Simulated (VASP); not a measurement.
# Li in VASP: single point with PBE

Aim: the single point of Li with PBE.

Everything below comes from runs of VASP 6.6.1. Logs are shortened: lines on timing, memory, paths and dates and some standing lists are left out, and cuts for length are marked.

## Step 1: The cell of the first run

The cell holds a sublattice, 1 atom: a = 4.724 Å, b = 4.724 Å, c = 5.822 Å, α = 66.07°, β = 66.07°, γ = 60.00°.

## Step 2: Single point, PBE

The input, INCAR:

```
SYSTEM = Li
  ALGO = Normal
  EDIFF = 1E-6
  ENCUT = 650
  GGA = PE
  GGA_COMPAT = .False.
  ISIF = 2
  ISMEAR = 0
  LASPH = .True.
  LCHARG = .True.
  LELF = .True.
  LREAL = .False.
  LVHAR = .True.
  LWAVE = .False.
  NBANDS = 8
  NELM = 120
  PREC = Accurate
  SIGMA = 0.1
```

The input, KPOINTS:

```
k-points
0
Gamma
  6 6 6
  0 0 0
```

The input, POSCAR:

```
Li
1.0
   -2.3620749510      4.0912338264      0.0000000000
   -4.7241499020      0.0000000000      0.0000000000
   -2.3620749510      1.3637446088      5.1441464505
Li
1
Direct
    0.0000000000      0.0000000000      0.0000000000
```

Potentials or basis: VASP PAW PBE potentials, release 64 (Li_sv).

Started as:

```bash
cat potpaw_PBE.64/Li_sv/POTCAR > POTCAR
mpirun -np 1 vasp_std > vasp.out
```

OUTCAR:

```text
SYSTEM = Li
   EDIFF = 1E-6
   ENCUT = 650
   GGA = PE
   ISIF = 2
   ISMEAR = 0
   LASPH = .True.
   LREAL = .False.
   NELM = 120
   PREC = Accurate

 ion  position               nearest neighbor table
   1  0.000  0.000  0.000-

  LATTYP: Found a trigonal (rhomboedric) cell.
 ALAT       =     5.8224943226
 COS(alpha) =     0.6708459551

  Lattice vectors:

 A1 = (   0.0000000000,  -2.7274892176,   5.1441464505)
 A2 = (   2.3620749510,   1.3637446088,   5.1441464505)
 A3 = (  -2.3620749510,   1.3637446088,   5.1441464505)

Analysis of symmetry for initial positions (statically):
=====================================================================
 Subroutine PRICEL returns:
 Original cell was already a primitive cell.

 Routine SETGRP: Setting up the symmetry group for a
 trigonal (rhombohedral) supercell.

 Subroutine GETGRP returns: Found 12 space group operations
 (whereof 12 operations were pure point group operations)
 out of a pool of 12 trial point group operations.

The static configuration has the point symmetry D_3d.

Analysis of symmetry for dynamics (positions and initial velocities):
=====================================================================
 Subroutine PRICEL returns:
 Original cell was already a primitive cell.

 Routine SETGRP: Setting up the symmetry group for a
 trigonal (rhombohedral) supercell.

 Subroutine GETGRP returns: Found 12 space group operations
 (whereof 12 operations were pure point group operations)
 out of a pool of 12 trial point group operations.

The dynamic configuration has the point symmetry D_3d.

 Subroutine INISYM returns: Found 12 space group operations
 (whereof 12 operations are pure point group operations),
 and found     1 'primitive' translations

----------------------------------------------------------------------------------------

                                     Primitive cell

  volume of cell :      99.4240

  direct lattice vectors                    reciprocal lattice vectors
    -2.362074951  4.091233826  0.000000000     0.000000000  0.244425042 -0.064798570
    -4.724149902  0.000000000  0.000000000    -0.211678296 -0.122212521 -0.064798570
    -2.362074951  1.363744609  5.144146451     0.000000000  0.000000000  0.194395710

  length of vectors
     4.724149902  4.724149902  5.822494323     0.252868456  0.252868456  0.194395710

  position of ions in fractional coordinates (direct lattice)
[... 77 lines left out ...]
   EDIFF  = 0.1E-05   stopping-criterion for ELM
   LREAL  =      F    real-space projection
   EDIFFG = 0.1E-04   stopping-criterion for IOM
   NSW    =      0    number of steps for IOM
   IBRION =     -1    ionic relax: 0-MD 1-quasi-New 2-CG
   NFREE  =      0    steps in history (QN), initial steepest desc. (CG)
   ISIF   =      2    stress and relaxation
   ISYM   =      2    0-nonsym 1-usesym 2-fastsym
   POTIM  = 0.5000    time-step for ionic-motion
   TEBEG  =    0.0;   TEEND  =   0.0 temperature during run
   PSTRESS=    0.0 pullay stress
   NELECT =       3.0000    total number of electrons
   NUPDOWN=      -1.0000    fix difference up-down
   EMIN   =  10.00;   EMAX   =-10.00  energy-range for DOS
   EFERMI =   0.00;   METHOD = LEGACY
   ISMEAR =     0;   SIGMA  =   0.10  broadening in eV -4-tet -1-fermi 0-gaus
   EFERMI_NEDOS =   21; number of points for ismear=-14 and -15
   IALGO  =     38    algorithm
   IMIX   =      4    mixing-type and parameters
     AMIX     =   0.40;   BMIX     =  1.00
     AMIX_MAG =   1.60;   BMIX_MAG =  1.00
  volume/ion in A,a.u.               =      99.42       670.95
  Fermi-wavevector in a.u.,A,eV,Ry     =   0.509665  0.963127  3.534228  0.259758
  Thomas-Fermi vector in A             =   1.522286
   LORBIT       =      0    0 simple, 1 ext, 2 COOP (PROOUT), +10 PAW based schemes
   GGA     = PE    functional components
   LHFCALC =     F    Hartree Fock is set to
   AEXX    =    0.0000 exact exchange contribution
   IVDW    =     0    specifies the selected vdW correction
   LEPSILON=     F    determine dielectric tensor
   LRPA    =     F    only Hartree local field effects (RPA)
 non-spin polarized calculation
 Gauss-broadening in eV      SIGMA  =   0.10
  energy-cutoff  :      650.00
  volume of cell :       99.42
 maximum number of plane-waves:      3764
   NGX = 19   NGY = 19   NGZ = 25

 number of electron       3.0000003 magnetization

 Free energy of the ion-electron system (eV)
  ---------------------------------------------------
  ext. energy  EPLUGINS =         0.00000000
  ---------------------------------------------------
  free energy    TOTEN  =        -0.84344649 eV

  energy without entropy =       -0.83554212  energy(sigma->0) =       -0.83949431

 E-fermi :  -1.7626     XC(G=0):  -4.0261

 val. band max:       -1.7757485100   @ k =  -0.1667  -0.3333   0.3333
 cond. band min:      -1.7594673568   @ k =  -0.3333  -0.3333   0.1667
 fundamental gap:      0.0162811532
 Fermi energy:        -1.7626382478

 k-point     1 :       0.0000    0.0000    0.0000
  band No.  band energies     occupation
      1     -50.8475      2.00000
      2      -3.3176      2.00000
      3       1.2615      0.00000
      4       2.7701      0.00000
      5       3.3526      0.00000
      6       3.3527      0.00000
      7       6.2035      0.00000
      8       6.2035      0.00000
[... 243 lines left out ...]
 k-point    24 :      -0.3333   -0.3333    0.1667
  band No.  band energies     occupation
      1     -50.8475      2.00000
      2      -1.7595      0.96423
      3      -0.2551      0.00000
      4       0.5610      0.00000
      5       2.1853      0.00000
      6       3.3836      0.00000
      7       3.8789      0.00000
      8       6.7216      0.00000

 [... further k-points ...]

------------------------ aborting loop because EDIFF is reached ----------------------------------------

  FORCE on cell =-STRESS in cart. coord.  units (eV):
  Direction    XX          YY          ZZ          XY          YZ          ZX
  --------------------------------------------------------------------------------------
  -------------------------------------------------------------------------------------
  Total       -1.0247493     -1.0247493     -0.4323326      0.0000000      0.0000000     -0.0000000
  in kB      -16.5134160    -16.5134160     -6.9668634      0.0000000      0.0000000     -0.0000000
  external PRESSURE =     -13.3312318 kB  Pullay stress =       0.0000000 kB

 VOLUME and BASIS-vectors are now :
 -----------------------------------------------------------------------------
  energy-cutoff  :      650.00
  volume of cell :       99.42
      direct lattice vectors                 reciprocal lattice vectors
    -2.362074951  4.091233826  0.000000000     0.000000000  0.244425042 -0.064798570
    -4.724149902  0.000000000  0.000000000    -0.211678296 -0.122212521 -0.064798570
    -2.362074951  1.363744609  5.144146451     0.000000000  0.000000000  0.194395710

 POSITION                                       TOTAL-FORCE (eV/Angst)
 -----------------------------------------------------------------------------------
      0.00000      0.00000      0.00000         0.000000      0.000000      0.000000
 -----------------------------------------------------------------------------------
    total drift:                                0.000000     -0.000000      0.000000

  FREE ENERGIE OF THE ION-ELECTRON SYSTEM (eV)
  ---------------------------------------------------
  free  energy   TOTEN  =        -0.8434464924 eV

  energy  without entropy=       -0.8355421185  energy(sigma->0) =       -0.83949431
```

stdout:

```text
POSCAR found type information on POSCAR Li
 POSCAR found :  1 types and       1 ions
 scaLAPACK will be used
 LDA part: xc-table for (Slater+PW92), standard interpolation
 POSCAR, INCAR and KPOINTS ok, starting setup
 FFT: planning ... GRIDC
 FFT: planning ... GRID_SOFT
 FFT: planning ... GRID
 WAVECAR not read
 entering main loop
```

It took 30 s on 1 thread of Intel Xeon Platinum 8259CL at 2.50GHz (Skylake/Cascade Lake), shared host; peak memory 0.25 GiB.

Results:

| Quantity | Value |
| --- | --- |
| Free energy | -0.8434 eV |
| Pressure | -1.3 GPa |
| Band gap on the k mesh | zero (an odd number of electrons rules out a gap without spin polarisation) |

Stress tensor (GPa, compression positive):
```
-1.65  0.00  0.00
 0.00 -1.65  0.00
 0.00  0.00 -0.70
```
